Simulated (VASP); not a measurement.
# Hf (P6_3/mmc) in VASP: a series of runs

Runs on Hf. Level: PBEsol. Tasks: single point.

Everything below comes from runs of VASP 6.6.1. Logs are shortened: lines on timing, memory, paths and dates and some standing lists are left out, and cuts for length are marked.

## 1. The cell of the first run

It takes space group P6_3/mmc (No. 194, hexagonal). Conventional cell: a = 3.091 Å, b = 3.091 Å, c = 4.908 Å, α = 90.00°, β = 90.00°, γ = 120.00°. Within 4.0 Å of Hf (site symmetry -6m2) lie 12 Hf at 3.03 to 3.09 Å.

## 2. Single point, PBEsol (20.31 Å³/atom)

INCAR

```
ALGO     = Fast           # electronic algorithm
EDIFF    = 1E-7           # SCF threshold, eV
ENCUT    = 520            # plane-wave cutoff, eV
GGA      = PS             # functional
ISIF     = 2              # what is computed and relaxed
ISMEAR   = 0              # smearing method
LASPH    = T              # aspherical terms in the spheres
LCHARG   = F              # write CHGCAR
LREAL    = F              # projectors in reciprocal space
LWAVE    = F              # write WAVECAR
NBANDS   = 17             # bands
NELM     = 100            # most SCF steps
PREC     = Accurate       # precision mode
SIGMA    = 0.1            # smearing width, eV
```

KPOINTS

```
k-points
0
Gamma
  18 18 8
```

POSCAR

```
Hf
1.0
    3.0910933213      0.0000000000      0.0000000000
   -1.5455466607      2.6769653417      0.0000000000
    0.0000000000      0.0000000000      4.9078304386
Hf
2
Direct
    0.3333333333      0.6666666667      0.2500000000
    0.6666666667      0.3333333333      0.7500000000
```

Potentials or basis: VASP PAW PBE potentials, release 64 (Hf_pv).

Command:

```bash
$ cat potpaw_PBE.64/Hf_pv/POTCAR > POTCAR
$ mpirun -np 1 vasp_std > vasp.out
```

OUTCAR:

```text
EDIFF = 1E-7
   ENCUT = 520
   GGA = PS
   ISIF = 2
   ISMEAR = 0
   LASPH = T
   LREAL = F
   NELM = 100
   PREC = Accurate

 ion  position               nearest neighbor table
   1  0.333  0.667  0.250-   2 3.03   2 3.03   2 3.03   2 3.03   2 3.03   2 3.03
   2  0.667  0.333  0.750-   1 3.03   1 3.03   1 3.03   1 3.03   1 3.03   1 3.03

  LATTYP: Found a hexagonal cell.
 ALAT       =     3.0910933213
 C/A-ratio  =     1.5877328597

  Lattice vectors:

 A1 = (   3.0910933213,   0.0000000000,   0.0000000000)
 A2 = (  -1.5455466607,   2.6769653417,   0.0000000000)
 A3 = (   0.0000000000,   0.0000000000,   4.9078304386)

Analysis of symmetry for initial positions (statically):
=====================================================================
 Subroutine PRICEL returns:
 Original cell was already a primitive cell.

 Routine SETGRP: Setting up the symmetry group for a
 hexagonal supercell.

 Subroutine GETGRP returns: Found 24 space group operations
 (whereof 12 operations were pure point group operations)
 out of a pool of 24 trial point group operations.

The static configuration has the point symmetry D_3d.
 The point group associated with its full space group is D_6h.

Analysis of symmetry for dynamics (positions and initial velocities):
=====================================================================
 Subroutine PRICEL returns:
 Original cell was already a primitive cell.

 Routine SETGRP: Setting up the symmetry group for a
 hexagonal supercell.

 Subroutine GETGRP returns: Found 24 space group operations
 (whereof 12 operations were pure point group operations)
 out of a pool of 24 trial point group operations.

The dynamic configuration has the point symmetry D_3d.
 The point group associated with its full space group is D_6h.

 Subroutine INISYM returns: Found 24 space group operations
 (whereof 12 operations are pure point group operations),
 and found     1 'primitive' translations

----------------------------------------------------------------------------------------

                                     Primitive cell

  volume of cell :      40.6111

  direct lattice vectors                    reciprocal lattice vectors
     3.091093321  0.000000000  0.000000000     0.323510129  0.186778660  0.000000000
    -1.545546661  2.676965342  0.000000000     0.000000000  0.373557320  0.000000000
[... 83 lines left out ...]
   ENCUT  =  520.0 eV  38.22 Ry    6.18 a.u.   5.75  5.75  9.13*2*pi/ulx,y,z
   NELM   =    100;   NELMIN=  2; NELMDL= -5     # of ELM steps
   EDIFF  = 0.1E-06   stopping-criterion for ELM
   LREAL  =      F    real-space projection
   EDIFFG = 0.1E-05   stopping-criterion for IOM
   NSW    =      0    number of steps for IOM
   IBRION =     -1    ionic relax: 0-MD 1-quasi-New 2-CG
   NFREE  =      0    steps in history (QN), initial steepest desc. (CG)
   ISIF   =      2    stress and relaxation
   ISYM   =      2    0-nonsym 1-usesym 2-fastsym
   POTIM  = 0.5000    time-step for ionic-motion
   TEBEG  =    0.0;   TEEND  =   0.0 temperature during run
   PSTRESS=    0.0 pullay stress
   NELECT =      20.0000    total number of electrons
   NUPDOWN=      -1.0000    fix difference up-down
   EMIN   =  10.00;   EMAX   =-10.00  energy-range for DOS
   EFERMI =   0.00;   METHOD = LEGACY
   ISMEAR =     0;   SIGMA  =   0.10  broadening in eV -4-tet -1-fermi 0-gaus
   EFERMI_NEDOS =   21; number of points for ismear=-14 and -15
   IALGO  =     68    algorithm
   IMIX   =      4    mixing-type and parameters
     AMIX     =   0.40;   BMIX     =  1.00
     AMIX_MAG =   1.60;   BMIX_MAG =  1.00
  volume/ion in A,a.u.               =      20.31       137.03
  Fermi-wavevector in a.u.,A,eV,Ry     =   1.292816  2.443068 22.740410  1.671373
  Thomas-Fermi vector in A             =   2.424500
   LORBIT       =      0    0 simple, 1 ext, 2 COOP (PROOUT), +10 PAW based schemes
   GGA     = PS    functional components
   LHFCALC =     F    Hartree Fock is set to
   AEXX    =    0.0000 exact exchange contribution
   IVDW    =     0    specifies the selected vdW correction
   LEPSILON=     F    determine dielectric tensor
   LRPA    =     F    only Hartree local field effects (RPA)
 non-spin polarized calculation
 RMM-DIIS sequential band-by-band and
 Gauss-broadening in eV      SIGMA  =   0.10
  energy-cutoff  :      520.00
  volume of cell :       40.61
 maximum number of plane-waves:      1108
 NGX is ok and might be reduce to    24

 number of electron      20.0000002 magnetization

 Free energy of the ion-electron system (eV)
  ---------------------------------------------------
  ext. energy  EPLUGINS =         0.00000000
  ---------------------------------------------------
  free energy    TOTEN  =       -20.95569146 eV

  energy without entropy =      -20.94899242  energy(sigma->0) =      -20.95234194

 E-fermi :   5.4716     XC(G=0): -11.8425

 val. band max:        5.4681851547   @ k =   0.1111   0.0556   0.0000
 cond. band min:       5.4850027707   @ k =   0.2778   0.2778   0.2500
 fundamental gap:      0.0168176159
 Fermi energy:         5.4716213903

 k-point     1 :       0.0000    0.0000    0.0000
  band No.  band energies     occupation
      1     -25.5428      2.00000
      2     -24.5185      2.00000
      3     -24.5185      2.00000
      4     -24.3500      2.00000
      5     -24.3478      2.00000
      6     -24.3478      2.00000
[... 457 lines left out ...]
      4     -24.8046      2.00000
      5     -24.6484      2.00000
      6     -24.5314      2.00000
[... 9 lines left out ...]
     16      12.3431      0.00000
     17      13.0251      0.00000

 [... further k-points ...]

------------------------ aborting loop because EDIFF is reached ----------------------------------------

  FORCE on cell =-STRESS in cart. coord.  units (eV):
  Direction    XX          YY          ZZ          XY          YZ          ZX
  --------------------------------------------------------------------------------------
  -------------------------------------------------------------------------------------
  Total        1.9090785      1.9090785      1.8412152     -0.0000000      0.0000000      0.0000000
  in kB       75.3164688     75.3164688     72.6391461     -0.0000000      0.0000000      0.0000000
  external PRESSURE =      74.4240279 kB  Pullay stress =       0.0000000 kB

 VOLUME and BASIS-vectors are now :
 -----------------------------------------------------------------------------
  energy-cutoff  :      520.00
  volume of cell :       40.61
      direct lattice vectors                 reciprocal lattice vectors
     3.091093321  0.000000000  0.000000000     0.323510129  0.186778660  0.000000000
    -1.545546661  2.676965342  0.000000000     0.000000000  0.373557320  0.000000000
     0.000000000  0.000000000  4.907830439     0.000000000  0.000000000  0.203756021

 POSITION                                       TOTAL-FORCE (eV/Angst)
 -----------------------------------------------------------------------------------
     -0.00000      1.78464      1.22696         0.000000     -0.000000      0.000000
      1.54555      0.89232      3.68087        -0.000000      0.000000      0.000000
 -----------------------------------------------------------------------------------
    total drift:                               -0.000000      0.000000     -0.000000

  FREE ENERGIE OF THE ION-ELECTRON SYSTEM (eV)
  ---------------------------------------------------
  free  energy   TOTEN  =       -20.9556914635 eV

  energy  without entropy=      -20.9489924239  energy(sigma->0) =      -20.95234194
```

Run time: 66 s. Hardware: 1 thread of Intel Xeon 6975P-C (Granite Rapids), shared host; peak memory 0.23 GiB.

What came out:

```yaml
Free_energy: -20.9557 eV
Pressure: 7.4 GPa
Band_gap_on_the_k_mesh: zero (bands 10 and 11 overlap by 1.53 eV)
```

Stress tensor (GPa, compression positive):
```
7.53 0.00 0.00
0.00 7.53 0.00
0.00 0.00 7.26
```

Caveat: the cell stands under pressure; the PAW data sets were made with another functional, which shifts forces and pressure a little; spin-orbit coupling is left out, which moves the levels of the heavy elements.

## 3. Single point, PBEsol (20.95 Å³/atom)

This run uses another cell than the first one, of 20.95 Å³/atom.

INCAR

```
ALGO = Normal ; EDIFF = 1E-6
ENCUT = 520 ; GGA = PS
ISIF = 2 ; ISMEAR = 0
LASPH = True ; LCHARG = False
LREAL = False ; LWAVE = False
NBANDS = 17 ; NELM = 60
PREC = Accurate ; SIGMA = 0.1
```

KPOINTS is that of step 2.

POSCAR

```
Hf
1.0
    3.1267652191      0.0000000000      0.0000000000
   -1.5633826096      2.7078581114      0.0000000000
    0.0000000000      0.0000000000      4.9495659944
Hf
2
Direct
    0.3333333333      0.6666666667      0.2500000000
    0.6666666667      0.3333333333      0.7500000000
```

Potentials or basis: VASP PAW PBE potentials, release 64 (Hf_pv).

Command:

```bash
$ cat potpaw_PBE.64/Hf_pv/POTCAR > POTCAR
$ mpirun -np 1 vasp_std > vasp.out
```

OUTCAR:

```text
EDIFF = 1E-6
   ENCUT = 520
   GGA = PS
   ISIF = 2
   ISMEAR = 0
   LASPH = True
   LREAL = False
   NELM = 60
   PREC = Accurate

 ion  position               nearest neighbor table
   1  0.333  0.667  0.250-   2 3.06   2 3.06   2 3.06   2 3.06   2 3.06   2 3.06
   2  0.667  0.333  0.750-   1 3.06   1 3.06   1 3.06   1 3.06   1 3.06   1 3.06

  LATTYP: Found a hexagonal cell.
 ALAT       =     3.1267652191
 C/A-ratio  =     1.5829669475

  Lattice vectors:

[... 669 lines left out ...]

------------------------ aborting loop because EDIFF is reached ----------------------------------------

  FORCE on cell =-STRESS in cart. coord.  units (eV):
  Direction    XX          YY          ZZ          XY          YZ          ZX
  --------------------------------------------------------------------------------------
  -------------------------------------------------------------------------------------
  Total        0.8553860      0.8553860      0.8618905     -0.0000000      0.0000000      0.0000000
  in kB       32.7027606     32.7027606     32.9514388     -0.0000000      0.0000000      0.0000000
  external PRESSURE =      32.7856533 kB  Pullay stress =       0.0000000 kB

 VOLUME and BASIS-vectors are now :
 -----------------------------------------------------------------------------
  energy-cutoff  :      520.00
  volume of cell :       41.91
      direct lattice vectors                 reciprocal lattice vectors
     3.126765219  0.000000000  0.000000000     0.319819344  0.184647784  0.000000000
    -1.563382610  2.707858111  0.000000000     0.000000000  0.369295568  0.000000000
     0.000000000  0.000000000  4.949565994     0.000000000  0.000000000  0.202037916

 POSITION                                       TOTAL-FORCE (eV/Angst)
 -----------------------------------------------------------------------------------
     -0.00000      1.80524      1.23739        -0.000000      0.000000      0.000000
      1.56338      0.90262      3.71217         0.000000     -0.000000      0.000000
 -----------------------------------------------------------------------------------
    total drift:                               -0.000000      0.000000     -0.000000

  FREE ENERGIE OF THE ION-ELECTRON SYSTEM (eV)
  ---------------------------------------------------
  free  energy   TOTEN  =       -20.9989294817 eV

  energy  without entropy=      -20.9922566634  energy(sigma->0) =      -20.99559307
```

OSZICAR:

```text
N       E                     dE             d eps       ncg     rms          rms(c)
DAV:   1     0.504074029596E+02    0.50407E+02   -0.11440E+04  6306   0.113E+03
DAV:   2    -0.198695345631E+02   -0.70277E+02   -0.68530E+02  8068   0.251E+02
DAV:   3    -0.217041695911E+02   -0.18346E+01   -0.18215E+01  8056   0.274E+01
DAV:   4    -0.217177755945E+02   -0.13606E-01   -0.13598E-01  7868   0.281E+00
DAV:   5    -0.217179000852E+02   -0.12449E-03   -0.12447E-03  8198   0.238E-01    0.684E+01
DAV:   6    -0.211953653730E+02    0.52253E+00   -0.45221E-01  7459   0.430E+00    0.405E+01
DAV:   7    -0.210083377380E+02    0.18703E+00   -0.75482E-01  7649   0.535E+00    0.188E+00
DAV:   8    -0.209988332531E+02    0.95045E-02   -0.46463E-02  7376   0.143E+00    0.322E-01
DAV:   9    -0.209989366574E+02   -0.10340E-03   -0.10655E-03  8447   0.227E-01    0.183E-01
DAV:  10    -0.209989278204E+02    0.88370E-05   -0.40122E-05  7355   0.438E-02    0.170E-01
DAV:  11    -0.209989293769E+02   -0.15565E-05   -0.34562E-06  7681   0.126E-02    0.150E-02
DAV:  12    -0.209989294817E+02   -0.10474E-06   -0.32092E-07  4254   0.397E-03
   1 F= -.20998929E+02 E0= -.20995593E+02  d E =-.667282E-02
```

stdout:

```text
POSCAR found type information on POSCAR Hf
 POSCAR found :  1 types and       2 ions
 scaLAPACK will be used
 -----------------------------------------------------------------------------
|                                                                             |
|                                                                             |
|     You enforced a specific xc type in the INCAR file but a different       |
|     I HOPE YOU KNOW WHAT YOU ARE DOING!                                     |
|                                                                             |
 -----------------------------------------------------------------------------

 LDA part: xc-table for (Slater+PW92), standard interpolation
 POSCAR, INCAR and KPOINTS ok, starting setup
 FFT: planning ... GRIDC
 FFT: planning ... GRID_SOFT
 FFT: planning ... GRID
 WAVECAR not read
 entering main loop
```

It took 35 s on 1 thread of Intel Xeon 6975P-C (Granite Rapids), shared host; peak memory 0.24 GiB.

What came out:

* Free energy: -20.9989 eV
* Pressure: 3.3 GPa
* Band gap on the k mesh: zero (bands 10 and 11 overlap by 1.55 eV)

Levels at points of the mesh, in eV from the Fermi level:
```tsv
k point	band 7	band 8	band 9	band 10	band 11	band 12	band 13	band 14
(0.00, 0.00, 0.00)	-7.63	-3.95	0.89	1.16	1.16	1.45	2.05	2.05
(0.50, 0.00, 0.00)	-3.49	-3.03	-2.47	-0.69	0.73	0.93	1.77	6.31
(0.00, 0.00, 0.50)	-5.53	-5.53	0.10	0.10	1.04	1.04	1.04	1.04
(0.50, 0.00, 0.50)	-3.65	-3.65	-1.13	-1.13	1.40	1.40	2.76	2.76
```

Caveat: the cell stands under pressure; the PAW data sets were made with another functional, which shifts forces and pressure a little; spin-orbit coupling is left out, which moves the levels of the heavy elements.

(Part 1 of 2 ends here.)

The gap in the log of VASP goes by the Fermi energy; the results here count the filled bands.